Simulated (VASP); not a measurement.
The system is Mn2As2H.

```
CELL_PARAMETERS angstrom
1.99158 3.44951 0.00000
-1.99158 3.44951 0.00000
0.00000 0.00000 6.56382
ATOMIC_POSITIONS crystal
As 0.33330 0.33340 0.26000
As 0.66670 0.66660 0.74000
Mn 0.33330 0.33340 0.62000
Mn 0.66670 0.66660 0.38000
H 0.00000 0.00000 0.00000
```

- Program: VASP 6.6.1
- Task: relaxation of cell and atoms
- Functional: PBE
- Potentials or basis: VASP PAW PBE potentials, release 64 (As, Mn_pv, H)
- Cutoff: 600 eV
- k mesh: 5 × 5 × 3
- Occupations: fermi-dirac, width 0.1255 eV
- Spin: no spin polarisation

At the start: pressure -9.5 GPa; volume 18.04 Å³/atom.

Task: How do energy, volume and symmetry change on relaxing?

Result: Over 21 steps the energy falls by 305.6 meV/atom and the volume is 13.89 Å³/atom (-23.0 %); space group P-3m1 (No. 164, to 0.1 Å) before and after.

The path:
| step | energy change (eV) | largest force (eV/Å) | pressure (GPa) | volume (Å³) |
| --- | --- | --- | --- | --- |
| 1 | 0.0000 | 0.3794 | -9.52 | 90.19 |
| 2 | -0.3848 | 1.9941 | 4.63 | 76.87 |
| 3 | -0.4109 | 1.5461 | 1.09 | 79.22 |
| 4 | -0.6463 | 1.1060 | 1.10 | 76.44 |
| 5 | -0.8421 | 2.0751 | 2.54 | 71.47 |
| 6 | -1.0633 | 1.9675 | 0.18 | 71.07 |
| 7 | -1.4098 | 0.9077 | -4.81 | 69.81 |
| 8 | -1.4117 | 0.7995 | -4.61 | 69.94 |
| 9 | -1.4730 | 0.5662 | 0.43 | 67.40 |
| 10 | -1.4750 | 0.6016 | -0.40 | 67.77 |
| 11 | -1.4925 | 0.4369 | 0.17 | 67.78 |
| 12 | -1.5095 | 0.2077 | 1.48 | 67.79 |
| 13 | -1.5209 | 0.1648 | 0.22 | 68.76 |
| 14 | -1.5240 | 0.1288 | -1.11 | 69.86 |
| 15 | -1.5268 | 0.0871 | -0.12 | 69.88 |
| 16 | -1.5271 | 0.0363 | -0.37 | 69.87 |
| 17 | -1.5276 | 0.0210 | 0.03 | 69.57 |
| 18 | -1.5277 | 0.0239 | 0.09 | 69.53 |
| 19 | -1.5278 | 0.0151 | -0.02 | 69.53 |
| 20 | -1.5278 | 0.0218 | -0.07 | 69.53 |
| 21 | -1.5279 | 0.0040 | 0.04 | 69.46 |

Final structure:
```xyz
5
Lattice="1.6943 2.9346 0.0000 -1.6922 2.9334 0.0005 -0.0009 0.0005 6.9908" Properties=species:S:1:pos:R:3 pbc="T T T"
As   -0.0002    1.9565    1.4976
As    0.0013    3.9121    5.4937
Mn   -0.0001    1.9565    4.0523
Mn    0.0012    3.9121    2.9390
H     0.0000    0.0000    0.0000
```

Caveat: the k points lie up to 0.43 Å⁻¹ apart in the final cell, too coarse for converged energies and pressures of a metal; the volume moved by over 15 % at a fixed basis, so the end points are rough; the run has no spin polarisation.

Time and hardware: the PBE cell relaxation behind this (5 atoms in its input) took 31 min of wall time on one MPI rank of AMD EPYC 7R43 (Zen 3). Command: `mpirun -np 1 vasp_std > vasp.out`. The host was shared, so the time is rough.
